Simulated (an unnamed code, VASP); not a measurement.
# MgSe in VASP and in the unnamed code

```
Mg Se
1.0
     0.00000    2.97354    2.97354
     2.97354    0.00000    2.97354
     2.97354    2.97354    0.00000
Mg Se
1 1
Direct
  0.00000 0.00000 0.00000
  0.25000 0.25000 0.25000
```

Alike in both runs: task single point; functional PBE; k mesh 8 × 8 × 8; no spin polarisation.

|  | VASP | unnamed code |
| --- | --- | --- |
| version | VASP 6.6.1 | unnamed code |
| potentials or method | VASP PAW PBE potentials, release 64 (Mg, Se) | plane waves, PAW |
| plane-wave cutoff (eV) | 600 | 420 |
| occupations | gaussian, width 0.01 eV | fixed |
| valence electrons in the cell | 8 | 26 |

|  | VASP | unnamed code | unnamed code less VASP |
| --- | --- | --- | --- |
| gap on the k mesh at the Fermi level (eV) | 2.64 | 2.65 | +0.007 |
| pressure (GPa) | 1.1 | 1.1 | +0.05 |

VASP's potentials hold 8 valence electrons a cell and the unnamed code's 26, so a difference there can come from the potentials and not from the codes.

Run times:

|  | VASP | unnamed code |
| --- | --- | --- |
| wall time | not given | 1.7 s |
| run on | 1 core | 2 threads |
| processor | AMD EPYC 9R45 (Zen 5) | Arm Neoverse V1 |
| launch command | `mpirun -np 1 vasp_std > vasp.out` | `dft run input.yaml --threads 2 --pin off --max-ram 2764MiB --backend cpu --events-out ev --progress --plain --runs-dir out` |

Each time is that of a single run on a shared host, so it is rough. A time includes anything else that the run computed. The unnamed code was a development build. These times show the scale of the cost.
